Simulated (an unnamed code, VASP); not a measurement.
## Two plane-wave programs on KBr

INCAR

```
SYSTEM = KBr
ALGO = Normal
EDIFF = 1E-7
ENCUT = 520
GGA = PE
ISIF = 2
ISMEAR = -1
LASPH = .True.
LCHARG = .False.
LREAL = .False.
LWAVE = .False.
NBANDS = 15
NELM = 100
PREC = Accurate
SIGMA = 0.02
```

Contents of KPOINTS:

```
k-points
0
Gamma
  6 6 6
  0 0 0
```

POSCAR

```
KBr
1.0
    0.1350988555      3.7393049135      3.7393049135
    3.7393049135      0.1350988555      3.7393049135
    3.7393049135      3.7393049135      0.1350988555
K Br
1 1
Direct
    0.0040248124      0.0040248124      0.0040248124
    0.2459751876      0.2459751876      0.2459751876
```

Input for the unnamed code:

```yaml
crystal:
  lattice:
    - [0.1350988555, 3.7393049135, 3.7393049135]
    - [3.7393049135, 0.1350988555, 3.7393049135]
    - [3.7393049135, 3.7393049135, 0.1350988555]
  atoms:
    - { symbol: K, position: [0.0040248124, 0.0040248124, 0.0040248124] }
    - { symbol: Br, position: [0.2459751876, 0.2459751876, 0.2459751876] }
kpoints:
  mp_grid: { grid: [6, 6, 6] }
  band_path:
    path:
      - [0.0, 0.0, 0.0]
      - [-0.5, -0.5, 0.0]
      - [-0.375, -0.375, 0.25]
      - [-0.375, 0.0, 0.375]
      - [0.0, 0.0, 0.5]
      - [-0.5, -0.25, 0.25]
      - [0.5, 0.5, 0.5]
    npoints: 1
hamiltonian:
  xc: pbe
scf:
  occupations: { method: fermi_dirac, width: 0.02 }
  n_extra_bands: 4
output:
  forces: true
  stress: true
  eigenvalues: true
  write_density: true
  write_potential: true
  elf: true
  volumetric_format: npy
```

Change from the starting cell: epitaxial_111 strain -2.3%.

Alike in both runs: task single point; functional PBE; k mesh 6 × 6 × 6; occupations fermi-dirac, width 0.02 eV; no spin polarisation.

|  | VASP | unnamed code |
| --- | --- | --- |
| version | VASP 6.6.1 | unnamed code |
| potentials or method | VASP PAW PBE potentials, release 64 (K_sv, Br) | plane waves, PAW |
| plane-wave cutoff (eV) | 520 | 420 |
| valence electrons in the cell | 16 | 16 |

|  | VASP | unnamed code | unnamed code less VASP |
| --- | --- | --- | --- |
| gap on the k mesh at the Fermi level (eV) | 4.25 | 4.25 | +0.001 |
| pressure (GPa) | 0.4 | 0.4 | -0.02 |
| traceless stress, the component that is largest in VASP (GPa) | -0.09 | -0.09 | -0.001 |

Time and hardware:

- unnamed code: 0.9 s of wall time on 4 threads (processor not recorded), started by `dft run input.yaml --threads 4 --pin off --max-ram 3686MiB --backend cpu --events-out ev --progress --plain --runs-dir out`.

Each time is that of a single run on a host shared with other jobs, which can slow it. A time includes anything else that the run computed. The unnamed code was a development build. These times show the scale of the cost.
